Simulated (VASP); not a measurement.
# BaMgTiO3 (Cm) in VASP: single point with PBE+U

Aim: the single point of BaMgTiO3 with PBE+U.

All numbers are computed with VASP 6.6.1; they aren't measurements. Logs are shortened: lines on timing, memory, paths and dates and some standing lists are left out, and cuts for length are marked.

## (1) The cell of the first run

It takes space group Cm (No. 8, monoclinic). The conventional cell has a = 8.489 Å, b = 6.245 Å, c = 4.729 Å, α = 90.00°, β = 111.82°, γ = 90.00°. Within 3.9 Å of Ba (site symmetry m) lie 9 O at 2.63 to 3.61 Å and 4 Mg at 3.34 to 3.56 Å and 3 Ti at 3.70 to 3.80 Å. Within 2.6 Å of Mg (site symmetry m) lie 3 O at 1.97 to 1.98 Å. Ti (site symmetry m) has 3 O at 1.82 Å within 2.4 Å. O (site symmetry 1) has 1 Ti at 1.82 Å and 1 Mg at 1.97 Å within 2.4 Å. O (site symmetry m) has 1 Ti at 1.82 Å and 1 Mg at 1.98 Å within 2.4 Å.

## (2) Single point, PBE+U, collinear spin

File INCAR:

```
ALGO     = Normal         # electronic algorithm
EDIFF    = 1E-6           # SCF threshold, eV
ENCUT    = 600            # plane-wave cutoff, eV
GGA      = PE             # functional
GGA_COMPAT= F            
ISIF     = 2              # what is computed and relaxed
ISMEAR   = 0              # smearing method
ISPIN    = 2              # spin polarisation
LASPH    = T              # aspherical terms in the spheres
LCHARG   = F              # write CHGCAR
LDAU     = T              # DFT+U
LDAUJ    = 0 0 0 0      
LDAUL    = -1 -1 2 -1     # shell
LDAUPRINT= 1            
LDAUTYPE = 2            
LDAUU    = 0 0 4 0        # U, eV
LMAXMIX  = 4              # l up to which the mixer works
LORBIT   = 11             # projections on sites
LREAL    = F              # projectors in reciprocal space
LWAVE    = F              # write WAVECAR
MAGMOM   = 0 0 1 0 0 0    # initial moments
NBANDS   = 34             # bands
NELM     = 200            # most SCF steps
PREC     = Accurate       # precision mode
SIGMA    = 0.1            # smearing width, eV
```

File KPOINTS:

```
k-points
0
Gamma
  4 4 4
```

File POSCAR:

```
BaMgTiO3
1.0
    4.2445705032     -3.1222515491      0.0000000000
    4.2445705032      3.1222515491      0.0000000000
   -1.7581766204      0.0000000000      4.3904501942
Ba Mg Ti O
1 1 1 3
Direct
    0.0434687200      0.0434687200      0.9676899800
    0.3470166500      0.3470166500      0.6784669500
    0.5853657500      0.5853657500      0.4098466600
    0.4304633100      0.9491523000      0.5153796400
    0.9491523000      0.4304633100      0.5153796400
    0.3744332700      0.3744332700      0.1132371200
```

Potentials or basis: VASP PAW PBE potentials, release 64 (Ba_sv, Mg, Ti_sv, O).

The run is started by

```
$ cat potpaw_PBE.64/Ba_sv/POTCAR potpaw_PBE.64/Mg/POTCAR potpaw_PBE.64/Ti_sv/POTCAR potpaw_PBE.64/O/POTCAR > POTCAR
$ mpirun -np 1 vasp_std > vasp.out
```

OUTCAR:

```text
EDIFF = 1E-6
   ENCUT = 600
   GGA = PE
   ISIF = 2
   ISMEAR = 0
   ISPIN = 2
   LASPH = T
   LORBIT = 11
   LREAL = F
   NELM = 200
   PREC = Accurate

 ion  position               nearest neighbor table
   1  0.043  0.043  0.968-   6 2.63   5 2.85   4 2.85   5 3.22   4 3.22   2 3.34   2 3.39   2 3.56
                             2 3.56   3 3.70   3 3.70   3 3.80
   2  0.347  0.347  0.678-   4 1.97   5 1.97   6 1.98   3 2.76   6 2.77   1 3.34   1 3.39   1 3.56
                             1 3.56
   3  0.585  0.585  0.410-   6 1.82   5 1.82   4 1.82   2 2.76   1 3.70   1 3.70   1 3.80
   4  0.430  0.949  0.515-   3 1.82   2 1.97   1 2.85   1 3.22
   5  0.949  0.430  0.515-   3 1.82   2 1.97   1 2.85   1 3.22
   6  0.374  0.374  0.113-   3 1.82   2 1.98   1 2.63   2 2.77

  LATTYP: Found a base centered monoclinic cell.
 ALAT       =     8.4891410064
 B/A-ratio  =     0.7355871570
 C/A-ratio  =     0.5571118953
 COS(beta)  =    -0.3717545750

  Lattice vectors:

 A1 = (   4.2445705032,  -3.1222515491,   0.0000000000)
 A2 = (   4.2445705032,   3.1222515491,   0.0000000000)
 A3 = (  -1.7581766204,   0.0000000000,   4.3904501942)

Analysis of symmetry for initial positions (statically):
=====================================================================
 Subroutine PRICEL returns:
 Original cell was already a primitive cell.

 Routine SETGRP: Setting up the symmetry group for a
 base centered monoclinic supercell.

 Subroutine GETGRP returns: Found  2 space group operations
 (whereof  2 operations were pure point group operations)
 out of a pool of  4 trial point group operations.

The static configuration has the point symmetry C_1h.

Analysis of symmetry for dynamics (positions and initial velocities):
=====================================================================
 Subroutine PRICEL returns:
 Original cell was already a primitive cell.

 Routine SETGRP: Setting up the symmetry group for a
 base centered monoclinic supercell.

 Subroutine GETGRP returns: Found  2 space group operations
 (whereof  2 operations were pure point group operations)
 out of a pool of  4 trial point group operations.

The dynamic configuration has the point symmetry C_1h.

Analysis of structural, dynamic, and magnetic symmetry:
=====================================================================
 Subroutine PRICEL returns:
 Original cell was already a primitive cell.

 Routine SETGRP: Setting up the symmetry group for a
[... 189 lines left out ...]

 number of electron      41.9999999 magnetization      -0.0000009

 Free energy of the ion-electron system (eV)
  ---------------------------------------------------
  ext. energy  EPLUGINS =         0.00000000
  ---------------------------------------------------
  free energy    TOTEN  =       -37.63460210 eV

  energy without entropy =      -37.63460210  energy(sigma->0) =      -37.63460210

 E-fermi :   3.9244     XC(G=0):  -8.8762

 val. band max:        3.5520945364   @ k =   0.2500   0.2500   0.5000
 cond. band min:       4.2898561526   @ k =   0.2500   0.2500   0.5000
 fundamental gap:      0.7377616162
 Fermi energy:         3.9243559756

 spin component 1

 k-point     1 :       0.0000    0.0000    0.0000
  band No.  band energies     occupation
      1     -54.5759      1.00000
      2     -31.0637      1.00000
      3     -31.0190      1.00000
      4     -30.6265      1.00000
      5     -25.1646      1.00000
      6     -15.4151      1.00000
[... 853 lines left out ...]
     32       8.9147      0.00000
     33      10.4511      0.00000
 Fermi energy:         3.9243559756

 spin component 2

 k-point     1 :       0.0000    0.0000    0.0000
  band No.  band energies     occupation
      1     -54.5758      1.00000
      2     -31.0636      1.00000
      3     -31.0189      1.00000
      4     -30.6263      1.00000
      5     -25.1645      1.00000
      6     -15.4151      1.00000
[... 853 lines left out ...]
     32       8.9147      0.00000
     33      10.4509      0.00000
 [bands above 33 left out]

------------------------ aborting loop because EDIFF is reached ----------------------------------------

  FORCE on cell =-STRESS in cart. coord.  units (eV):
  Direction    XX          YY          ZZ          XY          YZ          ZX
  --------------------------------------------------------------------------------------
  -------------------------------------------------------------------------------------
  Total        2.8067881      2.6289589      1.1383911      0.0000000      0.0000000      0.4810013
  in kB       38.6437729     36.1954256     15.6733344      0.0000000      0.0000000      6.6224114
  external PRESSURE =      30.1708443 kB  Pullay stress =       0.0000000 kB

 VOLUME and BASIS-vectors are now :
 -----------------------------------------------------------------------------
  energy-cutoff  :      600.00
  volume of cell :      116.37
      direct lattice vectors                 reciprocal lattice vectors
     4.244570503 -3.122251549  0.000000000     0.117797549 -0.160140845  0.047172587
     4.244570503  3.122251549  0.000000000     0.117797549  0.160140845  0.047172587
    -1.758176620  0.000000000  4.390450194     0.000000000  0.000000000  0.227767075

 POSITION                                       TOTAL-FORCE (eV/Angst)
 -----------------------------------------------------------------------------------
     -1.33236      0.00000      4.24859         0.094989      0.000000      0.025247
      1.75301      0.00000      2.97878        -0.237190      0.000000     -0.015630
      4.24867      0.00000      1.79941        -0.003919      0.000000      0.215384
      4.94975      1.61948      2.26275         0.334884      0.748249      0.228422
      4.94975     -1.61948      2.26275         0.334884     -0.748249      0.228422
      2.97953      0.00000      0.49716        -0.523648      0.000000     -0.681844
 -----------------------------------------------------------------------------------
    total drift:                                0.000606      0.000000     -0.001450

  FREE ENERGIE OF THE ION-ELECTRON SYSTEM (eV)
  ---------------------------------------------------
  free  energy   TOTEN  =       -37.6346021042 eV

  energy  without entropy=      -37.6346020985  energy(sigma->0) =      -37.63460210

 total charge

# of ion       s       p       d       tot
------------------------------------------
    1        2.002   5.609   0.240   7.852
    2        0.185   0.183   0.064   0.432
    3        2.285   6.252   1.884  10.420
    4        1.564   3.470   0.000   5.034
    5        1.564   3.470   0.000   5.034
    6        1.567   3.476   0.000   5.044
--------------------------------------------------
tot          9.168  22.459   2.188  33.815

 magnetization (x)

# of ion       s       p       d       tot
------------------------------------------
    1       -0.000  -0.000  -0.000  -0.000
    2       -0.000  -0.000  -0.000  -0.000
    3        0.000  -0.000   0.000   0.000
    4       -0.000  -0.000   0.000  -0.000
    5       -0.000  -0.000   0.000  -0.000
    6       -0.000  -0.000   0.000  -0.000
--------------------------------------------------
tot         -0.000  -0.000   0.000   0.000
```

OSZICAR:

```text
N       E                     dE             d eps       ncg     rms          rms(c)
DAV:   1     0.433909581856E+03    0.43391E+03   -0.20929E+04  3264   0.131E+03
DAV:   2     0.222890527066E+01   -0.43168E+03   -0.40948E+03  3778   0.347E+02
DAV:   3    -0.458368933736E+02   -0.48066E+02   -0.47519E+02  4738   0.117E+02
DAV:   4    -0.483880201037E+02   -0.25511E+01   -0.25364E+01  4780   0.231E+01
DAV:   5    -0.484763629859E+02   -0.88343E-01   -0.88332E-01  4286   0.315E+00    0.244E+01
DAV:   6    -0.385774616730E+02    0.98989E+01   -0.52797E+01  4930   0.578E+01    0.135E+01
DAV:   7    -0.378341679757E+02    0.74329E+00   -0.19177E+01  4498   0.307E+01    0.791E+00
DAV:   8    -0.375806189249E+02    0.25355E+00   -0.10604E+00  3866   0.768E+00    0.426E+00
DAV:   9    -0.377530468304E+02   -0.17243E+00   -0.85787E-01  4728   0.659E+00    0.301E+00
DAV:  10    -0.376334875369E+02    0.11956E+00   -0.48670E-01  4286   0.547E+00    0.484E-01
DAV:  11    -0.376346436351E+02   -0.11561E-02   -0.21263E-02  4378   0.880E-01    0.318E-01
DAV:  12    -0.376342040943E+02    0.43954E-03   -0.36421E-03  3840   0.357E-01    0.120E-01
DAV:  13    -0.376345257110E+02   -0.32162E-03   -0.33691E-04  3712   0.114E-01    0.958E-02
DAV:  14    -0.376345873130E+02   -0.61602E-04   -0.35796E-04  3984   0.128E-01    0.283E-02
DAV:  15    -0.376345942120E+02   -0.68990E-05   -0.73070E-05  4646   0.500E-02    0.927E-03
DAV:  16    -0.376346014825E+02   -0.72705E-05   -0.11561E-05  3456   0.177E-02    0.805E-03
DAV:  17    -0.376346021042E+02   -0.62162E-06   -0.32829E-06  3464   0.947E-03
   1 F= -.37634602E+02 E0= -.37634602E+02  d E =-.570315E-08  mag=    -0.0000
```

stdout:

```text
POSCAR found type information on POSCAR BaMgTiO
 POSCAR found :  4 types and       6 ions
 scaLAPACK will be used
 LDA part: xc-table for (Slater+PW92), standard interpolation
 POSCAR, INCAR and KPOINTS ok, starting setup
 FFT: planning ... GRIDC
 FFT: planning ... GRID_SOFT
 FFT: planning ... GRID
 WAVECAR not read
 entering main loop
```

It took 5.6 min on 1 thread of Intel Xeon 8259CL, shared host; peak memory 0.44 GiB.

Results:

```
Free energy                                           : -37.6346 eV
Pressure                                              : 3.0 GPa
Largest force                                         : 0.860 eV/Å
Band gap on the k mesh                                : 0.74 eV
Net moment                                            : 0.00 μB per cell
Valence electrons inside the program's atomic spheres : Ba 7.85; Mg 0.43; Ti 10.42; O 5.03, 5.04 (each value once)
```

Forces in eV/Å, atoms in the order of the input:
```
Ba   0.095  0.000  0.025
Mg  -0.237  0.000 -0.016
Ti  -0.004  0.000  0.215
O    0.335  0.748  0.228
O    0.335 -0.748  0.228
O   -0.524  0.000 -0.682
```

Levels at points of the mesh, in eV from the valence-band top:
Spin up:
```
           k point  band 17  band 18  band 19  band 20  band 21  band 22  band 23  band 24  band 25  band 26
(0.00, 0.00, 0.00)    -4.38    -4.28    -3.73    -3.21    -1.83     1.54     2.07     2.44     2.55     3.05
(0.50, 0.00, 0.00)    -4.04    -3.99    -3.78    -3.58    -1.15     1.65     2.00     2.31     2.52     3.04
(0.50, 0.50, 0.00)    -4.29    -3.74    -3.70    -3.58    -1.44     1.89     2.30     2.58     2.92     2.96
(0.00, 0.00, 0.50)    -4.20    -4.14    -4.05    -3.54    -0.09     0.81     2.08     2.52     2.95     3.22
(0.50, 0.00, 0.50)    -4.22    -3.94    -3.71    -3.42    -0.05     1.40     1.70     2.39     2.54     3.00
(0.50, 0.50, 0.50)    -4.17    -4.01    -3.81    -3.18     0.00     0.79     1.73     2.10     2.61     2.80
```
Spin down:
| k point | band 18 | band 19 | band 20 | band 21 | band 22 | band 23 | band 24 | band 25 |
| --- | --- | --- | --- | --- | --- | --- | --- | --- |
| (0.00, 0.00, 0.00) | -4.28 | -3.73 | -3.21 | -1.83 | 1.54 | 2.07 | 2.44 | 2.55 |
| (0.50, 0.00, 0.00) | -3.99 | -3.78 | -3.58 | -1.15 | 1.65 | 2.00 | 2.31 | 2.52 |
| (0.50, 0.50, 0.00) | -3.74 | -3.70 | -3.58 | -1.44 | 1.89 | 2.30 | 2.58 | 2.92 |
| (0.00, 0.00, 0.50) | -4.14 | -4.05 | -3.54 | -0.09 | 0.81 | 2.08 | 2.52 | 2.95 |
| (0.50, 0.00, 0.50) | -3.94 | -3.71 | -3.42 | -0.05 | 1.40 | 1.70 | 2.39 | 2.54 |
| (0.50, 0.50, 0.50) | -4.01 | -3.81 | -3.18 | 0.00 | 0.79 | 1.73 | 2.10 | 2.61 |

Eigenvalues of the final occupation matrices:
| site | spin | trace | eigenvalues |
| --- | --- | --- | --- |
| site 3 d | 1 | 0.96 | 0.07 0.08 0.20 0.21 0.39 |
| site 3 d | 2 | 0.96 | 0.07 0.08 0.20 0.21 0.39 |

Caveat: the cell stands under pressure; spin-orbit coupling is left out, which moves the levels of the heavy elements. A k mesh can miss the band edges.
